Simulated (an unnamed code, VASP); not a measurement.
**Li2O: VASP beside the unnamed code**

```
CELL_PARAMETERS angstrom
0.00000 2.31302 2.31302
2.31302 0.00000 2.31302
2.31302 2.31302 0.00000
ATOMIC_POSITIONS crystal
Li 0.25935 0.27841 0.22539
Li 0.75935 0.77841 0.72539
O 0.00935 0.02841 0.97539
```

Alike in both runs: functional PBE; k mesh 8 × 8 × 8; occupations fermi-dirac, width 0.02 eV; no spin polarisation.

The unnamed code relaxed the structure, and its values are those at the end. VASP's run is a single point on that final structure, the one shown.

```csv
,VASP,unnamed code
version,VASP 6.6.1,unnamed code
potentials or method,"VASP PAW PBE potentials, release 64 (Li_sv, O)","PAW with the unnamed code's default frozen-core files, scalar-relativistic"
plane-wave cutoff (eV),750,420
valence electrons in the cell,12,12
```

|  | VASP | unnamed code | unnamed code less VASP |
| --- | --- | --- | --- |
| gap on the k mesh at the Fermi level (eV) | 4.97 | 4.98 | +0.013 |
| pressure (GPa) | -0.3 | 0.0 | +0.34 |

The functional is the same, so the differences come from potentials, cutoffs and numerics.

Time and hardware:

- unnamed code: 56 s of wall time on 1 thread (processor not recorded), started by `dft run input.yaml --threads 1 --pin off --max-ram 3072MiB --backend cpu --events-out ev --progress --plain --runs-dir out`.

Each time is that of a single run on a host shared with other jobs, which can slow it. The unnamed code's time covers its whole relaxation, of 8 steps. The unnamed code was a development build. These times show the scale of the cost.
